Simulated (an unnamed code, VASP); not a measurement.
## One calculation of Li2SiN3, two programs

```
Li Si N
1.0
     5.02560    0.00000    0.00000
    -2.51280    4.35230    0.00000
     0.00000    0.00000    5.22242
Li Si N
4 2 6
Cartesian
  2.5128 1.4508 0.0735
  0.0000 2.9015 5.1489
  0.0000 2.9015 2.6847
  2.5128 1.4508 2.5377
  0.0000 0.0000 0.0000
  0.0000 0.0000 2.6112
  0.0000 1.3298 3.9168
  1.3612 3.6874 3.9168
  -1.3612 3.6874 3.9168
  2.5128 3.0225 1.3056
  1.1516 0.6649 1.3056
  3.8740 0.6649 1.3056
```

Change from the starting cell: species swapped into the Nb2Co3Ge type (P6_3/mmc, No. 194).

Alike in both runs: functional PBE; k mesh 12 × 12 × 8; occupations gaussian, width 0.1 eV; no spin polarisation.

The unnamed code relaxed the structure, and its values are those at the end. VASP's run is a single point on that final structure, the one shown.

|  | VASP | unnamed code |
| --- | --- | --- |
| version | VASP 6.6.1 | unnamed code |
| potentials or method | VASP PAW PBE potentials, release 64 (Li_sv, Si, N) | scalar-relativistic, plane waves, PAW |
| plane-wave cutoff (eV) | 520 | 420 |
| valence electrons in the cell | 50 | 50 |

The unnamed code gave:

* gap on the k mesh at the Fermi level (eV): none
* rms of the force components (eV/Å): 0.001

Problem. Estimate VASP's values.

Solution. gap on the k mesh at the Fermi level (eV): none; rms of the force components (eV/Å): 0.005.

A gap of «none» marks a metal or a gap that the smearing closes.

Noted on VASP's run: the cutoff is under 1.25 times that of the potentials, so the pressure is a little rough.

Time and hardware:

- unnamed code: 235 s of wall time on 1 thread of an Intel Xeon at 2.5 GHz (Skylake/Cascade Lake), started by `dft run input.yaml --threads 1 --pin off --max-ram 2560MiB --backend cpu --events-out ev --progress --plain --runs-dir out`.

Each time is that of a single run on a shared host, so it is rough. The unnamed code's time covers its whole relaxation, of 5 steps. The unnamed code was a development build.
